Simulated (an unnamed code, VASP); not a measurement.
# CaInAgC6N6 in VASP and in the unnamed code

```
Ca In Ag C N
1.0
     0.00000    5.28950    5.28950
     5.28950    0.00000    5.28950
     5.28950    5.28950    0.00000
Ca In Ag C N
1 1 1 6 6
Direct
  0.75000 0.75000 0.75000
  0.50000 0.50000 0.50000
  0.00000 0.00000 0.00000
  0.80887 0.19113 0.19113
  0.19113 0.19113 0.80887
  0.80887 0.19113 0.80887
  0.19113 0.80887 0.80887
  0.80887 0.80887 0.19113
  0.19113 0.80887 0.19113
  0.69827 0.30173 0.30173
  0.30173 0.30173 0.69827
  0.69827 0.30173 0.69827
  0.30173 0.69827 0.69827
  0.69827 0.69827 0.30173
  0.30173 0.69827 0.30173
```

Alike in both runs: task single point; functional PBE; k mesh 4 × 4 × 4; occupations gaussian, width 0.1 eV; no spin polarisation.

|  | VASP | unnamed code |
| --- | --- | --- |
| version | VASP 6.6.1 | unnamed code |
| potentials or method | VASP PAW PBE potentials, release 64 (Ca_sv, In_d, Ag_sv_GW, C, N) | scalar-relativistic, plane waves, PAW |
| plane-wave cutoff (eV) | 700 | 420 |
| valence electrons in the cell | 96 | 96 |

```csv
,VASP,unnamed code,unnamed code less VASP
gap on the k mesh at the Fermi level (eV),none,none,-
pressure (GPa),14.0,13.7,-0.31
rms of the force components (eV/Å),1.225,1.391,+0.1664
```

Atom by atom the forces differ by 0.185 eV/Å (rms over components). A gap of «none» marks a metal or a gap that the smearing closes. With one functional, cell and mesh, what is left measures potentials, basis and numerics.

Noted on VASP's run: the standard files for N, O and F lose accuracy on very short bonds.

Cost of the runs:

|  | VASP | unnamed code |
| --- | --- | --- |
| wall time | not given | 6 s |
| run on | 1 core | 1 thread |
| processor | AMD EPYC 9R45 (Zen 5) | AMD EPYC 9R45 (Zen 5) |
| launch command | `mpirun -np 1 vasp_std > vasp.out` | `dft run input.yaml --threads 1 --pin off --max-ram 2560MiB --backend cpu --events-out ev --progress --plain --runs-dir out` |

Each run was timed once on a host shared with other jobs, which can slow it. A time includes anything else that the run computed. The unnamed code was a development build.
